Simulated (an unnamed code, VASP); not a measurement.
## Two plane-wave programs on Rb4Sb

The input INCAR:

```
PREC = Accurate
ENCUT = 600
EDIFF = 1E-6
ISMEAR = 0
SIGMA = 0.1
LREAL = F
LASPH = T
NELM = 80
ALGO = Fast
ISIF = 3
LWAVE = F
LCHARG = F
GGA = PE
IBRION = 2
NSW = 90
EDIFFG = -0.04
```

Contents of KPOINTS:

```
Automatic mesh
0
Gamma
  4 4 4
```

Contents of POSCAR:

```
Rb4Sb
1.0
   -4.8022311200      4.8022311200      4.8022311200
    4.8022311200     -4.8022311200      4.8022311200
    4.8022311200      4.8022311200     -4.8022311200
Rb Sb
4 1
Direct
    0.5000000000      0.5000000000      0.5000000000
    0.0000000000      0.0000000000      0.5000000000
    0.0000000000      0.5000000000      0.0000000000
    0.5000000000      0.0000000000      0.0000000000
    0.0000000000      0.0000000000      0.0000000000
```

Input for the unnamed code:

```yaml
crystal:
  lattice:
    - [-4.80223112, 4.80223112, 4.80223112]
    - [4.80223112, -4.80223112, 4.80223112]
    - [4.80223112, 4.80223112, -4.80223112]
  atoms:
    - { symbol: Rb, position: [0.5, 0.5, 0.5] }
    - { symbol: Rb, position: [0.0, 0.0, 0.5] }
    - { symbol: Rb, position: [0.0, 0.5, 0.0] }
    - { symbol: Rb, position: [0.5, 0.0, 0.0] }
    - { symbol: Sb, position: [0.0, 0.0, 0.0] }
basis:
  ecutwfc: 420
kpoints:
  mp_grid: { grid: [4, 4, 4] }
hamiltonian:
  xc: pbe
scf:
  occupations: { method: gaussian, width: 0.1 }
  lower_state_search: "off"
output:
  forces: true
  stress: true
  eigenvalues: true
relax:
  adjacent_minimum: "off"
  f_tol: 0.04
  max_steps: 70
  cell: { stress_tol: 0.4 }
```

Alike in both runs: task relaxation of cell and atoms; functional PBE; k mesh 4 × 4 × 4; occupations gaussian, width 0.1 eV; no spin polarisation.

|  | VASP | unnamed code |
| --- | --- | --- |
| version | VASP 6.6.1 | unnamed code |
| potentials or method | VASP PAW PBE potentials, release 64 (Rb_sv, Sb) | scalar-relativistic, plane waves, PAW |
| plane-wave cutoff (eV) | 600 | 420 |
| valence electrons in the cell | 41 | 51 |

|  | VASP | unnamed code | unnamed code less VASP |
| --- | --- | --- | --- |
| gap on the k mesh at the Fermi level, each at its own relaxed structure (eV) | none | none | - |
| relaxed volume (Å³/atom) | 68.56 | 64.96 | -3.599 |
| relaxed length of the cell vector where the two differ most in proportion (Å) | 7.636 | 7.500 | -0.1360 |

A gap of «none» marks a metal or a gap that the smearing closes. One of these differences is far larger than is usual between the two programs; its cause wasn't traced. VASP's potentials hold 41 valence electrons a cell and the unnamed code's 51, so a difference there can come from the potentials and not from the codes.

Spin-orbit coupling is off throughout. Noted on VASP's run: the volume moved by over 15 %.

Cost of the runs:

- unnamed code: 24 s of wall time on 1 thread of an AMD EPYC 7B13 (Zen 3), started by `dft run input.yaml --threads 1 --pin off --max-ram 2560MiB --backend cpu --events-out ev --progress --plain --runs-dir out`.

Each run was timed once on a shared host, so it is rough. The unnamed code's time covers its whole relaxation, of 5 steps. The unnamed code was a development build.
